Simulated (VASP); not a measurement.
A run of VASP 6.6.1 is set up as follows.

File INCAR:

```
PREC = Accurate
ENCUT = 520
EDIFF = 1E-6
ISMEAR = -1
SIGMA = 0.05
LREAL = Auto
LASPH = T
NELM = 120
ALGO = Normal
ISIF = 2
LWAVE = F
LCHARG = F
GGA = PE
IVDW = 12
NBANDS = 71
GGA_COMPAT = F
```

KPOINTS

```
Automatic mesh
0
Gamma
  1 1 1
```

Contents of POSCAR:

```
H20SO12
1.0
    7.2048320000      0.0000000000      0.0000000000
    0.0000000000      7.2048320000      0.0000000000
    0.0000000000      0.0000000000      7.2048320000
O H S
12 20 1
Direct
    0.4809272444      0.4750561845      0.4540425092
    0.9026581050      0.4903237161      0.9554282459
    0.0840824602      0.5040644945      0.4021745406
    0.5128780241      0.0724097384      1.0592474606
    0.1786856376      0.9090427091      0.5348632695
    0.8297625816     -0.0108677066      0.2753429920
    0.1664299737      0.2200745278      1.0954176308
    0.1789354700      0.7802680201      1.0066438746
    0.6517570431      0.2273890633      0.7055403929
    0.5970715209      0.6085082900      0.1373106271
    0.8060979076      0.6975041195      0.6501886512
    0.4945569862      0.7858753681      0.7679707174
    0.3520831575      0.4571654134      0.4912952863
    0.5003447686      0.5174027653      0.3227694969
    0.9540264089      0.5867173586      1.0342503475
    0.8803536293      0.5625113813      0.8474173999
   -0.0356011077      0.4697958259      0.4492956949
    0.1240278746      0.3972889305      0.3283907244
    0.5567513580      0.0669967044      0.9197161016
    0.4134725140      0.1635707814      1.0650074839
    0.0782807982      0.9374264383      0.4322376983
    0.1656249584      0.7826136682      0.5392492150
    0.7281502192      0.0770871548      0.2947743958
    0.7650421273     -0.0920632154      0.1897476582
    0.0981563484      0.1165606637      1.0716141612
    0.1194892539      0.3056143433      1.0049089278
    0.1250410835      0.8058758344      0.8916654823
    0.2877652109      0.8635315855      1.0291704234
    0.7530918139      0.2847255842      0.7786857487
    0.5607070366      0.3210761889      0.6504940018
    0.5330728045      0.6541582094      0.0314927538
    0.6556155647      0.5042865677      0.0715630843
    0.6258993964      0.7880961000      0.6169609507
```

Potentials or basis: VASP PAW PBE potentials, release 64 (O, H, S).

The run is started by

```console
$ cat potpaw_PBE.64/O/POTCAR potpaw_PBE.64/H/POTCAR potpaw_PBE.64/S/POTCAR > POTCAR
$ mpirun -np 1 vasp_gam > vasp.out
```

Predict the dispersion energy per atom.

-0.038 eV.

Predict the band gap on the k mesh.

2.36 eV.

Predict the largest force.

4.809 eV/Å.

Stress tensor (GPa, compression positive):
```
-0.50 -0.13 -0.24
-0.13  2.47 -0.77
-0.24 -0.77 -0.04
```

Caveat: the k points lie up to 0.87 Å⁻¹ apart.

Timing: the PBE+D3(BJ) single point behind this (33 atoms in its input) took 74 s (wall time) on one MPI rank of Intel Xeon (Emerald Rapids). The host was shared with other jobs, which can slow a run.
